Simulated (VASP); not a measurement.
Set up this calculation in VASP 6.6.1, as the native input.

| Item | Value |
| --- | --- |
| Task | single point |
| Functional | PBE |
| Potentials or basis | VASP PAW PBE potentials, release 64 (Sr_sv, Pr, F) |
| Cutoff | 800 eV |
| k mesh | 3 × 3 × 6 |
| Occupations | gaussian, width 0.1 eV |
| Spin | no spin polarisation |
| Dipole correction | no |
| Second try | not_converged |
| Further INCAR settings | ALGO = All; EDIFF = 1e-06; NBANDS = 36 |

The structure of Sr2PrF3 lies in POSCAR:

```
Sr2PrF3
1.0
    6.3988094300      0.0000000000      0.0000000000
   -3.1994047200      5.5415315200      0.0000000000
    0.0000000000      0.0000000000      3.5873304300
Sr Pr F
2 1 3
Direct
    0.3333333300      0.6666666700      0.5000000000
    0.6666666700      0.3333333300      0.5000000000
    0.0000000000      0.0000000000      0.5000000000
    0.0000000000      0.5000000000      0.0000000000
    0.5000000000      0.0000000000      0.0000000000
    0.5000000000      0.5000000000      0.0000000000
```

The cell was generated, and may not be a known phase.

One way to write it, as run:

INCAR

```
SYSTEM = Sr2PrF3
ALGO = All
EDIFF = 1E-6
ENCUT = 800
GGA = PE
GGA_COMPAT = .FALSE.
ISEARCH = 1
ISIF = 2
ISMEAR = 0
KPAR = 4
LASPH = .TRUE.
LCHARG = .TRUE.
LMAXMIX = 6
LREAL = .FALSE.
LVHAR = .TRUE.
LWAVE = .FALSE.
NBANDS = 36
NELM = 300
PREC = Accurate
SIGMA = 0.1
```

KPOINTS

```
k-points
0
G
  3 3 6
  0 0 0
```

Potentials or basis: VASP PAW PBE potentials, release 64 (Sr_sv, Pr, F).

The run is started by

```sh
$ cat potpaw_PBE.64/Sr_sv/POTCAR potpaw_PBE.64/Pr/POTCAR potpaw_PBE.64/F/POTCAR > POTCAR
$ mpirun -np 4 vasp_std > vasp.out
```

It gave:

| Property | Result |
| --- | --- |
| Pressure | 3.5 GPa |
| Band gap on the k mesh | zero (bands 27 and 28 overlap by 0.07 eV) |

Caveat: the k points lie up to 0.38 Å⁻¹ apart; spin-orbit coupling is left out, which moves the levels of the heavy elements; the run has no spin polarisation; semilocal functionals describe open f shells poorly, which spoils levels, moments and volumes.

Run time: 11 min on 4 MPI ranks on Intel(R) Xeon(R) Platinum 8375C CPU @ 2.90GHz (Ice Lake), with other jobs on the host, peak memory 0.51 GiB a rank.
